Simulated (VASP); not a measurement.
# AcC (F-43m) in VASP: further runs, part 2 of 2

VASP 6.6.1. Earlier steps stand in the parts before.

## Step 6: Single point, PBE

This run uses another cell than the first one, of 32.94 Å³/atom.

Input file INCAR:

```
  ALGO = Normal
  EDIFF = 1E-6
  ENCUT = 600
  GGA = PE
  GGA_COMPAT = False
  ISIF = 2
  ISMEAR = 0
  LASPH = True
  LCHARG = False
  LMAXMIX = 6
  LREAL = False
  LWAVE = False
  NBANDS = 14
  NELM = 200
  PREC = Accurate
  SIGMA = 0.1
```

Input file KPOINTS:

```
k-points
0
Gamma
  6 6 6
```

Input file POSCAR:

```
AcC
1.0
    0.0000000000      3.2055507826      3.2055507826
    3.2055507826      0.0000000000      3.2055507826
    3.2055507826      3.2055507826      0.0000000000
Ac C
1 1
Direct
    0.0000000000      0.0000000000      0.0000000000
    0.2500000000      0.2500000000      0.2500000000
```

Potentials or basis: VASP PAW PBE potentials, release 64 (Ac, C).

Run with:

```bash
cat potpaw_PBE.64/Ac/POTCAR potpaw_PBE.64/C/POTCAR > POTCAR
mpirun -np 1 vasp_std > vasp.out
```

OUTCAR:

```text
EDIFF = 1E-6
   ENCUT = 600
   GGA = PE
   ISIF = 2
   ISMEAR = 0
   LASPH = True
   LREAL = False
   NELM = 200
   PREC = Accurate

 ion  position               nearest neighbor table
   1  0.000  0.000  0.000-   2 2.78   2 2.78   2 2.78   2 2.78
   2  0.250  0.250  0.250-   1 2.78   1 2.78   1 2.78   1 2.78

  LATTYP: Found a face centered cubic cell.
 ALAT       =     6.4111015652

  Lattice vectors:

 A1 = (   0.0000000000,   3.2055507826,   3.2055507826)
 A2 = (   3.2055507826,   0.0000000000,   3.2055507826)
 A3 = (   3.2055507826,   3.2055507826,   0.0000000000)

Analysis of symmetry for initial positions (statically):
=====================================================================
 Subroutine PRICEL returns:
 Original cell was already a primitive cell.

 Routine SETGRP: Setting up the symmetry group for a
 face centered cubic supercell.

 Subroutine GETGRP returns: Found 24 space group operations
 (whereof 24 operations were pure point group operations)
 out of a pool of 48 trial point group operations.

The static configuration has the point symmetry T_d .

Analysis of symmetry for dynamics (positions and initial velocities):
=====================================================================
 Subroutine PRICEL returns:
 Original cell was already a primitive cell.

 Routine SETGRP: Setting up the symmetry group for a
 face centered cubic supercell.

 Subroutine GETGRP returns: Found 24 space group operations
 (whereof 24 operations were pure point group operations)
 out of a pool of 48 trial point group operations.

The dynamic configuration has the point symmetry T_d .

 Subroutine INISYM returns: Found 24 space group operations
 (whereof 24 operations are pure point group operations),
 and found     1 'primitive' translations

----------------------------------------------------------------------------------------

                                     Primitive cell
[... 110 lines left out ...]
   IVDW    =     0    specifies the selected vdW correction
   LEPSILON=     F    determine dielectric tensor
   LRPA    =     F    only Hartree local field effects (RPA)
 non-spin polarized calculation
 Gauss-broadening in eV      SIGMA  =   0.10
  energy-cutoff  :      600.00
  volume of cell :       65.88
 maximum number of plane-waves:      2215
   NGX = 19   NGY = 19   NGZ = 19

 number of electron      14.9999999 magnetization

 Free energy of the ion-electron system (eV)
  ---------------------------------------------------
  ext. energy  EPLUGINS =         0.00000000
  ---------------------------------------------------
  free energy    TOTEN  =       -11.58265734 eV

  energy without entropy =      -11.56868598  energy(sigma->0) =      -11.57567166

 E-fermi :   3.2036     XC(G=0):  -8.5507

 val. band max:        3.1851773904   @ k =   0.5000   0.3333   0.1667
 cond. band min:       3.2153722372   @ k =   0.3333   0.3333   0.0000
 fundamental gap:      0.0301948468
 Fermi energy:         3.2035789270

 k-point     1 :       0.0000    0.0000    0.0000
  band No.  band energies     occupation
      1     -31.1643      2.00000
      2     -10.7278      2.00000
      3     -10.7278      2.00000
      4     -10.7278      2.00000
      5      -5.1396      2.00000
      6       2.2649      2.00000
      7       2.2649      2.00000
      8       2.2649      2.00000
      9       3.8973      0.00000
     10       7.4121      0.00000
     11       7.4121      0.00000
     12       8.0762      0.00000
     13       8.0762      0.00000
     14       8.0762      0.00000
[... 241 lines left out ...]
      1     -31.1392      2.00000
      2     -11.2920      2.00000
      3     -11.0004      2.00000
      4     -10.9242      2.00000
      5      -4.0889      2.00000
      6       1.8777      2.00000
      7       3.0091      1.99404
      8       3.6043      0.00000
      9       4.9357      0.00000
     10       6.5666      0.00000
     11       8.1478      0.00000
     12       8.3032      0.00000
     13       9.3397      0.00000
     14       9.3604      0.00000

------------------------ aborting loop because EDIFF is reached ----------------------------------------

  FORCE on cell =-STRESS in cart. coord.  units (eV):
  Direction    XX          YY          ZZ          XY          YZ          ZX
  --------------------------------------------------------------------------------------
  -------------------------------------------------------------------------------------
  Total       -3.2350667     -3.2350667     -3.2350667     -0.0000000     -0.0000000     -0.0000000
  in kB      -78.6784575    -78.6784575    -78.6784575     -0.0000000     -0.0000000     -0.0000000
  external PRESSURE =     -78.6784575 kB  Pullay stress =       0.0000000 kB

 VOLUME and BASIS-vectors are now :
 -----------------------------------------------------------------------------
  energy-cutoff  :      600.00
  volume of cell :       65.88
      direct lattice vectors                 reciprocal lattice vectors
     0.000000000  3.205550783  3.205550783    -0.155979435  0.155979435  0.155979435
     3.205550783  0.000000000  3.205550783     0.155979435 -0.155979435  0.155979435
     3.205550783  3.205550783  0.000000000     0.155979435  0.155979435 -0.155979435

 POSITION                                       TOTAL-FORCE (eV/Angst)
 -----------------------------------------------------------------------------------
      0.00000      0.00000      0.00000        -0.000000     -0.000000     -0.000000
      1.60278      1.60278      1.60278         0.000000      0.000000      0.000000
 -----------------------------------------------------------------------------------
    total drift:                               -0.000000     -0.000000     -0.000000

  FREE ENERGIE OF THE ION-ELECTRON SYSTEM (eV)
  ---------------------------------------------------
  free  energy   TOTEN  =       -11.5826573371 eV

  energy  without entropy=      -11.5686859771  energy(sigma->0) =      -11.57567166
```

Wall time 12 s (1 thread of Intel Xeon 6975P-C (Granite Rapids), shared host); peak memory 0.22 GiB.

What came out:

```
Free energy            : -11.5827 eV
Pressure               : -7.9 GPa
Band gap on the k mesh : zero (an odd number of electrons rules out a gap without spin polarisation)
```

Caveat: the cell stands under tension; spin-orbit coupling is left out, which moves the levels of the heavy elements; an odd number of electrons without spin polarisation forces a metal; a magnetic or distorted state may lie lower.

## Step 7: Summary

```tsv
cell	gap on the mesh (eV)	pressure (GPa)
a = 4.307 Å, angles 60.0°, 2 atoms	none	-1.9
a = 4.261 Å, angles 60.0°, 2 atoms	none	-0.1
a = 4.381 Å, angles 60.0°, 2 atoms	none	-4.3
a = 4.456 Å, angles 60.0°, 2 atoms	none	-6.3
a = 4.533 Å, angles 60.0°, 2 atoms	none	-7.9
```

Alike in all rows: task single point; level PBE; potentials or basis VASP PAW PBE potentials, release 64 (Ac, C); no spin polarisation; k mesh 6 × 6 × 6; cutoff (eV) 600; smearing gaussian 0.1 eV.

Caveats: spin-orbit coupling is left out, which moves the levels of the heavy elements; an odd number of electrons without spin polarisation forces a metal; a magnetic or distorted state may lie lower; the cell stands under tension (at least some runs).

Absolute energies hang on the potentials; compare differences alone.

The gap in the log of VASP goes by the Fermi energy; the results here count the filled bands.